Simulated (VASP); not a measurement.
A run of VASP 6.6.1 is set up as follows.

File INCAR:

```
SYSTEM = BaF2
ALGO     = Normal         ! electronic algorithm
EDIFF    = 1E-6           ! SCF threshold, eV
ENCUT    = 1350           ! plane-wave cutoff, eV
GGA      = CA             ! functional
GGA_COMPAT= .False.      
ISIF     = 2              ! what is computed and relaxed
ISMEAR   = 0              ! smearing method
LASPH    = .True.         ! aspherical terms in the spheres
LCHARG   = .False.        ! write CHGCAR
LREAL    = .False.        ! projectors in reciprocal space
LWAVE    = .False.        ! write WAVECAR
NBANDS   = 19             ! bands
NELM     = 120            ! most SCF steps
PREC     = Accurate       ! precision mode
SIGMA    = 0.01           ! smearing width, eV
```

Contents of KPOINTS:

```
k-points
0
Gamma
  4 4 4
  0 0 0
```

File POSCAR:

```
BaF2
1.0
    0.0000000000      3.1000500000      3.1000500000
    3.1000500000      0.0000000000      3.1000500000
    3.1000500000      3.1000500000      0.0000000000
Ba F
1 2
Direct
    0.0000000000      0.0000000000      0.0000000000
    0.2500000000      0.2500000000      0.2500000000
    0.7500000000      0.7500000000      0.7500000000
```

Potentials or basis: VASP PAW LDA potentials, release 64 (Ba_sv, F_h).

Launch:

```sh
$ cat potpaw_LDA.64/Ba_sv/POTCAR potpaw_LDA.64/F_h/POTCAR > POTCAR
$ mpirun -np 1 vasp_std > vasp.out
```

(1) Predict the band gap on the k mesh.

(2) Estimate the pressure.

## Answers

(1) 6.39 eV (least direct gap 6.48 eV).

(2) -3.5 GPa.

Caveat: the k points lie up to 0.44 Å⁻¹ apart; spin-orbit coupling is left out, which moves the levels of the heavy elements.

The LDA single point behind this (3 atoms in its input) took 47 s of wall time on one MPI rank of Intel Xeon Platinum 8375C (Ice Lake). The host was shared, so the time is rough.
